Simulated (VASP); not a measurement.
# PtS2: single point with PBE+D3(BJ)

The system is PtS2, a slab with vacuum.

```
S Pt
1.0
     3.68300    0.00000    0.00000
    -1.84150    3.18957    0.00000
     0.00000    0.00000   30.82549
S Pt
2 1
Direct
  0.66667 0.33333 0.46112
  0.33333 0.66667 0.53888
  0.00000 0.00000 0.50000
```

- Program: VASP 6.6.1
- Task: single point
- Functional: PBE
- Dispersion: D3(BJ)
- Potentials or basis: VASP PAW PBE potentials, release 64 (S, Pt)
- Cutoff: 520 eV
- k mesh: 9 × 9 × 1
- Occupations: gaussian, width 0.02 eV
- Spin: no spin polarisation
- Dipole correction: yes
- Further INCAR settings: ALGO = Normal; EDIFF = 1e-06; NBANDS = 18

* Largest force: 0.414 eV/Å
* Band gap on the k mesh: 1.67 eV (least direct gap 1.68 eV)
* Dispersion energy per atom: -0.256 eV

Forces on the atoms (eV/Å):
```
S    0.000  0.000  0.414
S    0.000  0.000 -0.414
Pt   0.000  0.000  0.000
```

Levels at points of the mesh, in eV from the valence-band top:
| k point | band 8 | band 9 | band 10 | band 11 | band 12 | band 13 | band 14 | band 15 |
| --- | --- | --- | --- | --- | --- | --- | --- | --- |
| (0.00, 0.00, 0.00) | -0.66 | -0.49 | -0.35 | -0.35 | 3.01 | 3.01 | 5.27 | 5.87 |

Run time: 91 s on 1 thread of Intel(R) Xeon(R) Platinum 8559C (Emerald Rapids) (shared host), peak memory 0.48 GiB.

Caveat: spin-orbit coupling is left out, which moves the levels of the heavy elements.
